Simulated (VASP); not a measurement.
# Ga11O18 (a cell with a defect) in VASP: single point with PBE0

Aim: the single point of Ga11O18 (a cell with a defect) with PBE0.

Everything below comes from runs of VASP 6.6.1. Logs are shortened: lines on timing, memory, paths and dates and some standing lists are left out, and cuts for length are marked.

### Step 1. The cell of the first run

The cell holds a defect, 29 atoms: a = 9.250 Å, b = 5.877 Å, c = 6.416 Å, α = 103.29°, β = 103.90°, γ = 90.00°.

### Step 2. Single point, PBE0

POSCAR reads:

```
Ga11O18
1.0
    0.0000000000      9.2496621786      0.0000000000
   -1.3977182419      0.0000000000      5.7085775531
    6.2279771498     -1.5416103631      0.0067278629
Ga O
11 18
Direct
    0.1138363500      0.6858077300      0.6830181200
    0.2194969800      0.3141922700      0.3169818800
    0.3033638300      0.2052623200      0.8201829700
    0.0299695100      0.7947376800      0.1798170300
    0.5528303100      0.3141922700      0.3169818800
    0.6366971600      0.2052623200      0.8201829700
    0.3633028400      0.7947376800      0.1798170300
    0.7805030200      0.6858077300      0.6830181200
    0.8861636500      0.3141922700      0.3169818800
    0.9700304900      0.2052623200      0.8201829700
    0.6966361700      0.7947376800      0.1798170300
    0.1680000300      0.7433109700      0.0080001600
    0.1653333100      0.2566890300      0.9919998400
    0.2754359000      0.4356700600      0.6526153800
    0.0578974400      0.5643299400      0.3473846200
    0.0544983700      0.1091575800      0.3269902200
    0.2788349600      0.8908424200      0.6730097800
    0.5013333600      0.7433109700      0.0080001600
    0.4986666400      0.2566890300      0.9919998400
    0.6087692300      0.4356700600      0.6526153800
    0.3912307700      0.5643299400      0.3473846200
    0.3878317000      0.1091575800      0.3269902200
    0.6121683000      0.8908424200      0.6730097800
    0.8346666900      0.7433109700      0.0080001600
    0.8319999700      0.2566890300      0.9919998400
    0.9421025600      0.4356700600      0.6526153800
    0.7245641000      0.5643299400      0.3473846200
    0.7211650400      0.1091575800      0.3269902200
    0.9455016300      0.8908424200      0.6730097800
```

INCAR.step1 reads:

```
ALGO = Normal
EDIFF = 1E-5
ENCUT = 520
GGA = PE
GGA_COMPAT = F
ISIF = 2
ISMEAR = -1
LASPH = T
LREAL = F
LWAVE = T
NBANDS = 146
NELECT = 254.0
NELM = 120
PREC = Accurate
SIGMA = 0.01
```

INCAR.step2 reads:

```
AEXX = 0.25
ALGO = Normal
EDIFF = 1E-6
ENCUT = 520
GGA = PE
GGA_COMPAT = F
ISIF = 2
ISMEAR = -1
ISTART = 1
LASPH = T
LCHARG = T
LELF = T
LHFCALC = T
LREAL = F
LVHAR = T
LWAVE = F
NBANDS = 146
NELECT = 254.0
NELM = 120
PREC = Accurate
PRECFOCK = Fast
SIGMA = 0.01
```

KPOINTS reads:

```
Automatic mesh
0
Gamma
  1 1 1
  0.25 0.25 0.25
```

Potentials or basis: VASP PAW PBE potentials, release 64 (Ga_d, O).

The run is started by

```bash
$ cat potpaw_PBE.64/Ga_d/POTCAR potpaw_PBE.64/O/POTCAR > POTCAR
$ cp INCAR.step1 INCAR
$ mpirun -np 1 vasp_std > vasp.out
$ cp INCAR.step2 INCAR
$ mpirun -np 1 vasp_std > vasp.out
```

OUTCAR:

```text
AEXX = 0.25
   EDIFF = 1E-6
   ENCUT = 520
   GGA = PE
   ISIF = 2
   ISMEAR = -1
   ISTART = 1
   LASPH = T
   LHFCALC = T
   LREAL = F
   NELECT = 254.0
   NELM = 120
   PREC = Accurate
   PRECFOCK = Fast

 ion  position               nearest neighbor table
   1  0.114  0.686  0.683-  29 1.97  17 1.97  12 1.97  15 2.04  26 2.11  14 2.11
   2  0.219  0.314  0.317-  22 1.97  16 1.97  13 1.97  14 2.04  15 2.11  21 2.11
   3  0.303  0.205  0.820-  17 1.86  13 1.86  19 1.86  14 1.90
   4  0.030  0.795  0.180-  16 1.86  12 1.86  24 1.86  15 1.90
   5  0.553  0.314  0.317-  22 1.97  28 1.97  19 1.97  20 2.04  21 2.11  27 2.11
   6  0.637  0.205  0.820-  23 1.86  19 1.86  25 1.86  20 1.90
   7  0.363  0.795  0.180-  22 1.86  18 1.86  12 1.86  21 1.90
   8  0.781  0.686  0.683-  23 1.97  29 1.97  24 1.97  27 2.04  26 2.11  20 2.11
   9  0.886  0.314  0.317-  16 1.97  28 1.97  25 1.97  26 2.04  15 2.11  27 2.11
  10  0.970  0.205  0.820-  29 1.86  25 1.86  13 1.86  26 1.90
  11  0.697  0.795  0.180-  28 1.86  24 1.86  18 1.86  27 1.90
  12  0.168  0.743  0.008-   4 1.86   7 1.86   1 1.97
  13  0.165  0.257  0.992-   3 1.86  10 1.86   2 1.97
  14  0.275  0.436  0.653-   3 1.90   2 2.04   1 2.11
  15  0.058  0.564  0.347-   4 1.90   1 2.04   2 2.11   9 2.11
  16  0.054  0.109  0.327-   4 1.86   9 1.97   2 1.97
  17  0.279  0.891  0.673-   3 1.86   1 1.97
  18  0.501  0.743  0.008-   7 1.86  11 1.86
  19  0.499  0.257  0.992-   6 1.86   3 1.86   5 1.97
  20  0.609  0.436  0.653-   6 1.90   5 2.04   8 2.11
  21  0.391  0.564  0.347-   7 1.90   5 2.11   2 2.11
  22  0.388  0.109  0.327-   7 1.86   2 1.97   5 1.97
  23  0.612  0.891  0.673-   6 1.86   8 1.97
  24  0.835  0.743  0.008-  11 1.86   4 1.86   8 1.97
  25  0.832  0.257  0.992-   6 1.86  10 1.86   9 1.97
  26  0.942  0.436  0.653-  10 1.90   9 2.04   8 2.11   1 2.11
  27  0.725  0.564  0.347-  11 1.90   8 2.04   5 2.11   9 2.11
  28  0.721  0.109  0.327-  11 1.86   9 1.97   5 1.97
  29  0.946  0.891  0.673-  10 1.86   1 1.97   8 1.97

  LATTYP: Found a triclinic cell.
 ALAT       =     5.8771995001
 B/A-ratio  =     1.6412011400
 C/A-ratio  =     2.7541529841
 COS(alpha) =     0.0064926566
 COS(beta)  =     0.5439765010
 COS(gamma) =     0.7621873503

  Lattice vectors:

 A1 = (   1.3977182419,   0.0000000000,  -5.7085775531)
 A2 = (   7.6256953917,  -1.5416103631,  -5.7018496902)
 A3 = (  -9.6605178158,  -6.1664414524, -11.4306108320)

Analysis of symmetry for initial positions (statically):
=====================================================================
[... 167 lines left out ...]
   EMIN   =  10.00;   EMAX   =-10.00  energy-range for DOS
   EFERMI =   0.00;   METHOD = LEGACY
   ISMEAR =    -1;   SIGMA  =   0.01  broadening in eV -4-tet -1-fermi 0-gaus
   EFERMI_NEDOS =   21; number of points for ismear=-14 and -15
   IALGO  =     38    algorithm
   IMIX   =      1    mixing-type and parameters
     AMIX     =   0.40;   BMIX     =  1.00
     AMIX_MAG =   1.60;   BMIX_MAG =  1.00
  volume/ion in A,a.u.               =      11.34        76.54
  Fermi-wavevector in a.u.,A,eV,Ry     =   1.501922  2.838222 30.691630  2.255771
  Thomas-Fermi vector in A             =   2.613230
   LORBIT       =      0    0 simple, 1 ext, 2 COOP (PROOUT), +10 PAW based schemes
   GGA     = PE    functional components
   LHFCALC =     T    Hartree Fock is set to
   PRECFOCK=fast      Normal, Fast or Accurate (Low or Medium for compatibility)
   ENCUT4O =  -1.0   cutoff for four orbital integrals eV
   NKREDX  =     1    reduce k-point grid by
   NKREDY  =     1    reduce k-point grid by
   NKREDZ  =     1    reduce k-point grid by
   AEXX    =    0.2500 exact exchange contribution
   HFSCREEN=    0.0000 screening length (either q_TF or 0.3 A-1)
   HFSCREENC=   0.0000 screening length for correlation (either q_TF or 0.3 A-1)
   ENCUTFOCK=  -1.0 apply spherical cutoff to Coloumb kernel
   IVDW    =     0    specifies the selected vdW correction
   LEPSILON=     F    determine dielectric tensor
   LRPA    =     F    only Hartree local field effects (RPA)
 non-spin polarized calculation
  energy-cutoff  :      520.00
  volume of cell :      328.94
 maximum number of plane-waves:      8866
 NGX is ok and might be reduce to    70

 number of electron     253.9999966 magnetization

 Free energy of the ion-electron system (eV)
  ---------------------------------------------------
  ext. energy  EPLUGINS =         0.00000000
  ---------------------------------------------------
  free energy    TOTEN  =      -215.39385024 eV

  energy without entropy =     -215.39385024  energy(sigma->0) =     -215.39385024

 E-fermi :   2.9314     XC(G=0):  -8.7995

 val. band max:        2.5848420428   @ k =   0.2500   0.2500   0.2500
 cond. band min:       7.5995512303   @ k =   0.2500   0.2500   0.2500
 fundamental gap:      5.0147091875
 Fermi energy:         2.9313567548

 k-point     1 :       0.2500    0.2500    0.2500
  band No.  band energies     occupation
      1     -19.4104      2.00000
      2     -19.0494      2.00000
      3     -18.8087      2.00000
      4     -18.7601      2.00000
      5     -18.5528      2.00000
      6     -18.4965      2.00000
[... 131 lines left out ...]
    138      11.2752      0.00000
    139      11.4102      0.00000
 [bands above 139 left out]

------------------------ aborting loop because EDIFF is reached ----------------------------------------

  FORCE on cell =-STRESS in cart. coord.  units (eV):
  Direction    XX          YY          ZZ          XY          YZ          ZX
  --------------------------------------------------------------------------------------
  -------------------------------------------------------------------------------------
  Total       15.8299824     10.1337250     11.2978358      0.2180967      0.4444424      0.9335391
  in kB       77.1037272     49.3587391     55.0288199      1.0622924      2.1647635      4.5470262
  external PRESSURE =      60.4970954 kB  Pullay stress =       0.0000000 kB

 VOLUME and BASIS-vectors are now :
 -----------------------------------------------------------------------------
  energy-cutoff  :      520.00
  volume of cell :      328.94
      direct lattice vectors                 reciprocal lattice vectors
     0.000000000  9.249662179  0.000000000     0.026753887  0.108112056  0.006550563
    -1.397718242  0.000000000  5.708577553    -0.000189185  0.000000000  0.175128666
     6.227977150 -1.541610363  0.006727863     0.160523321  0.000000000  0.039303377

 POSITION                                       TOTAL-FORCE (eV/Angst)
 -----------------------------------------------------------------------------------
      3.29526     -0.00000      3.91958         0.048781      3.470990      0.432186
      1.53500      1.54161      1.79572         1.651047      2.278587      1.621941
      4.82118      1.54161      1.17727        -1.498213      0.909126     -0.758086
      0.00908      0.00000      4.53803         0.125655      0.473581     -0.200260
      1.53500      4.62483      1.79572         0.835086     -1.824619      1.367011
      4.82118      4.62483      1.17727        -1.861659     -1.098882     -0.970650
[... 21 lines left out ...]
      1.88392      6.16644      0.62533        -0.297086      1.189781      0.216540
      2.94634      7.70805      5.08997         0.219156     -0.025181      0.127999
 -----------------------------------------------------------------------------------
    total drift:                                0.000064     -0.000444     -0.000874

  FREE ENERGIE OF THE ION-ELECTRON SYSTEM (eV)
  ---------------------------------------------------
  free  energy   TOTEN  =      -215.3938502377 eV

  energy  without entropy=     -215.3938502377  energy(sigma->0) =     -215.39385024
```

OSZICAR.step1:

```text
N       E                     dE             d eps       ncg     rms          rms(c)
DAV:   1     0.518192966032E+04    0.51819E+04   -0.97680E+04   324   0.310E+03
DAV:   2     0.129780818807E+04   -0.38841E+04   -0.36299E+04   292   0.985E+02
DAV:   3    -0.111424494441E+02   -0.13090E+04   -0.12487E+04   372   0.354E+02
DAV:   4    -0.172858619521E+03   -0.16172E+03   -0.15843E+03   336   0.134E+02
DAV:   5    -0.187520721378E+03   -0.14662E+02   -0.14561E+02   432   0.421E+01    0.319E+01
DAV:   6    -0.155440777237E+03    0.32080E+02   -0.14080E+02   488   0.715E+01    0.954E+00
DAV:   7    -0.156240224755E+03   -0.79945E+00   -0.15130E+01   352   0.134E+01    0.651E+00
DAV:   8    -0.156080187975E+03    0.16004E+00   -0.32783E+00   464   0.114E+01    0.266E+00
DAV:   9    -0.155958456330E+03    0.12173E+00   -0.86299E-01   408   0.593E+00    0.122E+00
DAV:  10    -0.155946251635E+03    0.12205E-01   -0.26872E-01   480   0.310E+00    0.338E-01
DAV:  11    -0.155950996239E+03   -0.47446E-02   -0.50442E-02   352   0.166E+00    0.188E-01
DAV:  12    -0.155952566705E+03   -0.15705E-02   -0.13370E-02   392   0.921E-01    0.746E-02
DAV:  13    -0.155952838176E+03   -0.27147E-03   -0.34263E-03   336   0.605E-01    0.359E-02
DAV:  14    -0.155952957409E+03   -0.11923E-03   -0.13350E-03   384   0.278E-01    0.206E-02
DAV:  15    -0.155952982814E+03   -0.25404E-04   -0.35020E-04   360   0.189E-01    0.142E-02
DAV:  16    -0.155952991921E+03   -0.91077E-05   -0.13428E-04   280   0.827E-02    0.913E-03
DAV:  17    -0.155952992176E+03   -0.25477E-06   -0.28823E-05   216   0.421E-02
   1 F= -.15595299E+03 E0= -.15595299E+03  d E =-.462696E-14
```

Wall time 34 min (1 thread of Intel Xeon 8259CL, shared host); peak memory 0.47 GiB.

What came out:

| Item | Value |
| --- | --- |
| Free energy | -215.3939 eV |
| Largest force | 3.560 eV/Å |

Forces in eV/Å, atoms in the order of the input:
```
Ga   0.049  3.471  0.432
Ga   1.651  2.279  1.622
Ga  -1.498  0.909 -0.758
Ga   0.126  0.474 -0.200
Ga   0.835 -1.825  1.367
Ga  -1.862 -1.099 -0.971
Ga   0.809  2.076 -1.171
Ga  -0.479 -3.512  0.324
Ga  -0.106 -0.425  0.139
Ga   0.075  0.203 -0.064
Ga  -1.193 -2.583 -0.435
O    0.259 -1.374  0.209
O    0.253 -1.325  0.000
O    0.040 -2.218 -1.343
O   -0.643 -0.874 -0.002
O   -0.570 -0.624 -0.264
O    0.139 -2.425  1.208
O    2.223  0.509  0.767
O    0.641  0.348  0.048
O    0.149  2.177 -1.326
O   -2.016 -0.493 -1.050
O   -0.590 -0.511 -0.099
O    0.298  2.464  1.266
O    0.751  0.911  0.168
O    0.680  0.971  0.232
O    0.172  0.048 -0.201
O   -0.114  1.283 -0.242
O   -0.297  1.190  0.217
O    0.219 -0.025  0.128
```

Caveat: the k points lie up to 1.10 Å⁻¹ apart, too coarse for converged energies, forces and pressures; the cell carries a net charge on a neutralising background, which shifts energy and pressure; the cell is charged against a uniform background, so pressure and absolute levels hang on convention; the PAW data sets were made with another functional, which shifts forces and pressure a little.
